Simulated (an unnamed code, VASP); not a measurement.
# One calculation of TiN, two programs

Contents of INCAR:

```
SYSTEM = TiN
PREC     = Accurate       ! precision mode
ENCUT    = 520            ! plane-wave cutoff, eV
EDIFF    = 1E-6           ! SCF threshold, eV
ISMEAR   = 1              ! smearing method
SIGMA    = 0.1            ! smearing width, eV
LREAL    = .FALSE.        ! projectors in reciprocal space
LASPH    = .TRUE.         ! aspherical terms in the spheres
NELM     = 120            ! most SCF steps
ALGO     = Normal         ! electronic algorithm
ISIF     = 2              ! what is computed and relaxed
LWAVE    = .FALSE.        ! write WAVECAR
LCHARG   = .FALSE.        ! write CHGCAR
LDIPOL   = .TRUE.       
IDIPOL   = 3            
DIPOL    = 0.5 0.5 0.683
GGA      = PE             ! functional
NBANDS   = 82             ! bands
GGA_COMPAT= .FALSE.      
NELMDL   = -8
```

The input KPOINTS:

```
Automatic mesh
0
G
  6 6 1
  0 0 0
```

The input POSCAR:

```
TiN
1.0
    0.0000000292      6.2656420363      0.0000000000
   -5.4262051890     -3.1328209929      0.0000000000
    0.0000000000      0.0000000000     25.2309384208
Ti N
8 8
Direct
    0.6666666667      0.0000000000      0.6119900841
    0.6748400863      0.4978309495      0.6177145637
    0.1563241965     -0.0081734197      0.6177145637
    0.1688357172      0.5103424702      0.6177145637
   -0.0001345166      0.1672030016      0.7164563289
    0.0000000000      0.6666666667      0.7192747345
    0.4994636650      0.1659958152      0.7164563289
    0.5006708515      0.6668011832      0.7164563289
    0.8308378964      0.3343058726      0.6545158630
    0.8368013095      0.8358287703      0.6545158630
    0.3333333333      0.3333333333      0.6526092632
    0.3323607941      0.8298653572      0.6545158630
    0.1678680792      0.4983892519      0.7443040682
    0.1682774147      0.0028121606      0.7443040682
    0.6638545060      0.4987985874      0.7443040682
    0.6666666667      0.0000000000      0.7429704928
```

Input for the unnamed code:

```yaml
crystal:
  lattice:
    - [2.92e-08, 6.2656420363, 0.0]
    - [-5.426205189, -3.1328209929, 0.0]
    - [0.0, 0.0, 25.2309384208]
  atoms:
    - { symbol: Ti, position: [0.6666666667, 0.0, 0.6119900841] }
    - { symbol: Ti, position: [0.6748400863, 0.4978309495, 0.6177145637] }
    - { symbol: Ti, position: [0.1563241965, -0.0081734197, 0.6177145637] }
    - { symbol: Ti, position: [0.1688357172, 0.5103424702, 0.6177145637] }
    - { symbol: "N", position: [0.8308378964, 0.3343058726, 0.654515863] }
    - { symbol: "N", position: [0.8368013095, 0.8358287703, 0.654515863] }
    - { symbol: "N", position: [0.3333333333, 0.3333333333, 0.6526092632] }
    - { symbol: "N", position: [0.3323607941, 0.8298653572, 0.654515863] }
    - { symbol: Ti, position: [-0.0001345166, 0.1672030016, 0.7164563289] }
    - { symbol: Ti, position: [0.0, 0.6666666667, 0.7192747345] }
    - { symbol: Ti, position: [0.499463665, 0.1659958152, 0.7164563289] }
    - { symbol: Ti, position: [0.5006708515, 0.6668011832, 0.7164563289] }
    - { symbol: "N", position: [0.1678680792, 0.4983892519, 0.7443040682] }
    - { symbol: "N", position: [0.1682774147, 0.0028121606, 0.7443040682] }
    - { symbol: "N", position: [0.663854506, 0.4987985874, 0.7443040682] }
    - { symbol: "N", position: [0.6666666667, 0.0, 0.7429704928] }
basis:
  ecutwfc: 420
kpoints:
  mp_grid: { grid: [6, 6, 1] }
hamiltonian:
  xc: pbe
  pseudopotentials: { kind: paw, paw: { folder: soft_1 } }
scf:
  occupations: { method: methfessel_paxton, width: 0.1 }
  n_extra_bands: 11
  max_iter: 160
output:
  forces: true
  eigenvalues: true
efield:
  axis: 3
  dipole_correction: true
```

Alike in both runs: task single point; functional PBE; k mesh 6 × 6 × 1; occupations methfessel-paxton of order 1, width 0.1 eV; no spin polarisation.

|  | VASP | unnamed code |
| --- | --- | --- |
| version | VASP 6.6.1 | unnamed code |
| potentials or method | VASP PAW PBE potentials, release 64 (Ti_sv, N) | scalar-relativistic, plane waves, PAW |
| plane-wave cutoff (eV) | 520 | 420 |
| valence electrons in the cell | 136 | 136 |

VASP gave:

```
gap on the k mesh at the Fermi level (eV) : 0.03
least direct gap on the mesh (eV)         : 0.10
rms of the force components (eV/Å)        : 0.469
```

Question: What did the unnamed code give for the same quantities?

Answer: gap on the k mesh at the Fermi level (eV): 0.03; least direct gap on the mesh (eV): 0.10; rms of the force components (eV/Å): 0.478.

With one functional, cell and mesh, what is left measures potentials, basis and numerics.

Time and hardware:

|  | unnamed code | VASP |
| --- | --- | --- |
| wall time | 7.6 s | not given |
| run on | 4 threads | 1 core |
| processor | AMD EPYC 7R13 (Zen 3) | Intel Xeon 8259CL |
| GPUs | 1 NVIDIA H100 GPU | none |
| launch command | not recorded | `mpirun -np 1 vasp_std > vasp.out` |

Each run was timed once on a shared host, so it is rough. A run may also have computed things that aren't shown. The unnamed code was a development build.
